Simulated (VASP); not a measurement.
**NdZrS2: single point with PBE**

The system is NdZrS2.

```xyz
8
Lattice="5.1502 0.0000 0.0000 -2.5751 4.4602 0.0000 0.0000 0.0000 13.1956" Properties=species:S:1:pos:R:3 pbc="T T T"
Nd    2.5751    1.4867    0.0000
Nd    0.0000    2.9735    0.0000
Zr    0.0000    0.0000    0.0000
Zr    2.5751    1.4867    6.5978
S     0.0000    0.0000    2.3705
S     0.0000    0.0000   10.8251
S     0.0000    0.0000    5.5402
S     0.0000    0.0000    7.6553
```

The cell was generated, and may not be a known phase.

- Program: VASP 6.6.1
- Task: single point
- Functional: PBE
- Potentials or basis: VASP PAW PBE potentials, release 64 (Nd_3, Zr_sv, S), 4f in core
- Cutoff: 500 eV
- k mesh: 4 × 4 × 2
- Occupations: gaussian, width 0.2 eV
- Spin: no spin polarisation
- Dipole correction: no
- Further INCAR settings: ALGO = Normal; EDIFF = 1e-06; NBANDS = 45

```yaml
Pressure: 0.2 GPa
Largest_force: 0.102 eV/Å
Band_gap_on_the_k_mesh: zero (bands 35 and 36 overlap by 0.20 eV)
```

Forces in eV/Å, atoms in the order of the input:
```
Nd   0.000  0.000  0.000
Nd   0.000  0.000  0.000
Zr   0.000  0.000  0.000
Zr   0.000  0.000  0.000
S    0.000  0.000 -0.075
S    0.000  0.000  0.075
S    0.000  0.000  0.102
S    0.000  0.000 -0.102
```

Levels at points of the mesh, in eV from the Fermi level:
```
           k point  band 32  band 33  band 34  band 35  band 36  band 37  band 38  band 39
(0.00, 0.00, 0.00)    -1.92    -0.26    -0.09    -0.09     0.18     0.53     0.76     0.76
(0.50, 0.00, 0.00)    -2.10    -0.30    -0.25    -0.10     0.03     0.06     0.27     0.45
(0.00, 0.00, 0.50)    -1.58    -0.24    -0.09    -0.09     0.22     0.41     0.76     0.76
(0.50, 0.00, 0.50)    -1.79    -0.30    -0.25    -0.10     0.03     0.05     0.25     0.46
```

Wall time 2.2 min on 1 thread of AMD EPYC 9R45 96-Core Processor (Zen 5), with other jobs on the host, peak memory 0.41 GiB.

Caveat: spin-orbit coupling is left out, which moves the levels of the heavy elements; this functional lacks dispersion, which binds layers or chains, so the pressure and a relaxed spacing across them are unreliable; the 4f electrons are frozen in the core, so they carry no moment and show no levels; the run has no spin polarisation. With open d or f shells a metallic result of PBE can be an artefact of self-interaction; +U or a hybrid may open a gap.
